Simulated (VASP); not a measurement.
Set up this calculation in VASP 6.6.1, as the native input.

```
Task                   : single point
Functional             : r2SCAN
Dispersion             : rVV10
Potentials or basis    : VASP PAW PBE potentials, release 64 (O, Hf_pv, C)
Cutoff                 : 580 eV
k mesh                 : 12 × 12 × 1
Occupations            : gaussian, width 0.04 eV
Spin                   : no spin polarisation
Dipole correction      : yes
Further INCAR settings : ALGO = Normal; EDIFF = 1e-06; NBANDS = 26
```

System: Hf2CO2, a slab with vacuum.

```
O Hf C
1.0
     3.27513    0.00000    0.00000
    -1.63756    2.83635    0.00000
     0.00000    0.00000   26.14000
O Hf C
2 2 1
Direct
  0.33333 0.66667 0.53438
  0.00000 0.00000 0.70903
  0.00000 0.00000 0.56914
  0.33333 0.66667 0.67413
  0.66667 0.33333 0.62163
```

These files were run (other wordings do the same):

POSCAR

```
Hf2CO2
1.0
    3.2751291549      0.0000000000      0.0000000000
   -1.6375645775      2.8363450489      0.0000000000
    0.0000000000      0.0000000000     26.1400000000
O Hf C
2 2 1
Direct
    0.3333333333      0.6666666667      0.5343810981
    0.0000000000      0.0000000000      0.7090282211
    0.0000000000      0.0000000000      0.5691353443
    0.3333333333      0.6666666667      0.6741326907
    0.6666666667      0.3333333333      0.6216340732
```

INCAR.step1

```
SYSTEM = Hf2CO2
  PREC = Accurate
  ENCUT = 580
  ISMEAR = 0
  SIGMA = 0.04
  LREAL = .FALSE.
  LASPH = .TRUE.
  NELM = 120
  LDIPOL = .TRUE.
  IDIPOL = 3
  DIPOL = 0.5 0.5 0.622
  NBANDS = 26
  GGA = PE
  ALGO = Normal
  EDIFF = 1E-5
  LWAVE = .TRUE.
  LCHARG = .FALSE.
  GGA_COMPAT = .FALSE.
  NELMDL = -8
```

INCAR.step2

```
SYSTEM = Hf2CO2
  PREC = Accurate
  ENCUT = 580
  EDIFF = 1E-6
  ISMEAR = 0
  SIGMA = 0.04
  LREAL = .FALSE.
  LASPH = .TRUE.
  NELM = 120
  ALGO = Normal
  ISIF = 2
  LWAVE = .FALSE.
  LCHARG = .TRUE.
  LDIPOL = .TRUE.
  IDIPOL = 3
  DIPOL = 0.5 0.5 0.622
  METAGGA = R2SCAN
  LMIXTAU = .TRUE.
  LUSE_VDW = .TRUE.
  IVDW_NL = 2
  BPARAM = 11.95
  CPARAM = 0.0093
  LELF = .TRUE.
  LVHAR = .TRUE.
  LVACPOTAV = .TRUE.
  NBANDS = 26
  ISTART = 1
  GGA_COMPAT = .FALSE.
```

KPOINTS

```
Automatic mesh
0
G
  12 12 1
  0 0 0
```

Potentials or basis: VASP PAW PBE potentials, release 64 (O, Hf_pv, C).

Command:

```sh
$ cat potpaw_PBE.64/O/POTCAR potpaw_PBE.64/Hf_pv/POTCAR potpaw_PBE.64/C/POTCAR > POTCAR
$ cp INCAR.step1 INCAR
$ mpirun -np 1 vasp_std > vasp.out
$ cp INCAR.step2 INCAR
$ mpirun -np 1 vasp_std > vasp.out
```

Results of the run:

The largest force is 0.178 eV/Å and the band gap on the k mesh is 1.36 eV (least direct gap 2.58 eV).

Caveat: the PAW data sets were made with another functional, which shifts forces and pressure a little; spin-orbit coupling is left out, which moves the levels of the heavy elements.

Run time: 52 min on 1 thread of Intel Xeon 8259CL (shared host), peak memory 1.1 GiB.
